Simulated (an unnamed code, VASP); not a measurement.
One calculation of Zr2PdC2, two programs

The input INCAR:

```
  PREC = Accurate
  ENCUT = 700
  EDIFF = 1E-6
  ISMEAR = 0
  SIGMA = 0.1
  LREAL = False
  LASPH = True
  NELM = 120
  ALGO = Normal
  ISIF = 2
  LWAVE = False
  LCHARG = True
  GGA = PE
  LELF = True
  LVHAR = True
  NBANDS = 33
  GGA_COMPAT = False
```

File KPOINTS:

```
regular mesh
0
Gamma
  8 8 8
```

POSCAR

```
Zr2PdC2
1.0
   -1.8491579364      1.8491579364      4.4858428795
    1.8491579364     -1.8491579364      4.4858428795
    1.8491579364      1.8491579364     -4.4858428795
Zr Pd C
2 1 2
Direct
    0.3711000000      0.3711000000      0.0000000000
    0.6289000000      0.6289000000      0.0000000000
    0.0000000000      0.0000000000      0.0000000000
    0.2500000000      0.7500000000      0.5000000000
    0.7500000000      0.2500000000      0.5000000000
```

Input for the unnamed code:

```yaml
crystal:
  lattice:
    - [-1.8491579364, 1.8491579364, 4.4858428795]
    - [1.8491579364, -1.8491579364, 4.4858428795]
    - [1.8491579364, 1.8491579364, -4.4858428795]
  atoms:
    - { symbol: Zr, position: [0.3711, 0.3711, 0.0] }
    - { symbol: Zr, position: [0.6289, 0.6289, 0.0] }
    - { symbol: Pd, position: [0.0, 0.0, 0.0] }
    - { symbol: C, position: [0.25, 0.75, 0.5] }
    - { symbol: C, position: [0.75, 0.25, 0.5] }
basis:
  ecutwfc: 420
kpoints:
  mp_grid: { grid: [8, 8, 8] }
hamiltonian:
  xc: pbe
scf:
  occupations: { method: gaussian, width: 0.1 }
  lower_state_search: "off"
output:
  forces: true
  stress: true
  eigenvalues: true
```

Alike in both runs: task single point; functional PBE; k mesh 8 × 8 × 8; occupations gaussian, width 0.1 eV; no spin polarisation.

```csv
,VASP,unnamed code
version,VASP 6.6.1,unnamed code
potentials or method,"VASP PAW PBE potentials, release 64 (Zr_sv, Pd_sv_GW, C)","scalar-relativistic, plane waves, PAW"
plane-wave cutoff (eV),700,420
valence electrons in the cell,50,50
```

```csv
,VASP,unnamed code,unnamed code less VASP
gap on the k mesh at the Fermi level (eV),none,none,-
rms of the force components (eV/Å),1.984,1.956,-0.0279
```

Atom by atom the forces differ by 0.028 eV/Å (rms over components). A gap of «none» marks a metal or a gap that the smearing closes.

Time and hardware:

- unnamed code: 6.6 s of wall time on 1 thread of an Arm Neoverse V1, started by `dft run input.yaml --threads 1 --pin off --max-ram 2560MiB --backend cpu --events-out ev --progress --plain --runs-dir out`.

Each time is that of a single run on a shared host, so it is rough. A time includes anything else that the run computed. The unnamed code was a development build. These times show the scale of the cost.
